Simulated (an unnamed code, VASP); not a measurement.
**Two plane-wave programs on Ba**

INCAR

```
PREC = Accurate
ENCUT = 500
EDIFF = 1E-6
ISMEAR = 0
SIGMA = 0.1
LREAL = False
LASPH = True
NELM = 120
ALGO = Normal
ISIF = 2
LWAVE = False
LCHARG = False
GGA = PE
NBANDS = 11
GGA_COMPAT = False
```

The input KPOINTS:

```
Automatic mesh
0
Gamma
  12 12 12
```

Contents of POSCAR:

```
Ba
1.0
   -2.5874101094      2.5874101094      2.5874101094
    2.5874101094     -2.5874101094      2.5874101094
    2.5874101094      2.5874101094     -2.5874101094
Ba
1
Direct
    0.0000000000      0.0000000000      0.0000000000
```

Input for the unnamed code:

```yaml
crystal:
  lattice:
    - [-2.5874101094, 2.5874101094, 2.5874101094]
    - [2.5874101094, -2.5874101094, 2.5874101094]
    - [2.5874101094, 2.5874101094, -2.5874101094]
  atoms:
    - { symbol: Ba, position: [0.0, 0.0, 0.0] }
basis:
  ecutwfc: 420
kpoints:
  mp_grid: { grid: [12, 12, 12] }
hamiltonian:
  xc: pbe
scf:
  occupations: { method: gaussian, width: 0.1 }
output:
  forces: true
  stress: true
  eigenvalues: true
```

Alike in both runs: task single point; functional PBE; k mesh 12 × 12 × 12; occupations gaussian, width 0.1 eV; no spin polarisation.

```csv
,VASP,unnamed code
version,VASP 6.6.1,unnamed code
potentials or method,"VASP PAW PBE potentials, release 64 (Ba_sv)","scalar-relativistic, plane waves, PAW"
plane-wave cutoff (eV),500,420
valence electrons in the cell,10,10
```

|  | VASP | unnamed code | unnamed code less VASP |
| --- | --- | --- | --- |
| gap on the k mesh at the Fermi level (eV) | none | none | - |
| pressure (GPa) | -0.7 | -0.7 | -0.03 |

A gap of «none» marks a metal or a gap that the smearing closes.

Neither program's run includes spin-orbit coupling.

Time and hardware:

- unnamed code: 3.9 s of wall time on 1 thread (processor not recorded), started by `dft run input.yaml --threads 1 --pin off --max-ram 2560MiB --backend cpu --events-out ev --progress --plain --runs-dir out`.

Each run was timed once on a shared host, so it is rough. A run may also have computed things that aren't shown. The unnamed code was a development build. These times show the scale of the cost.
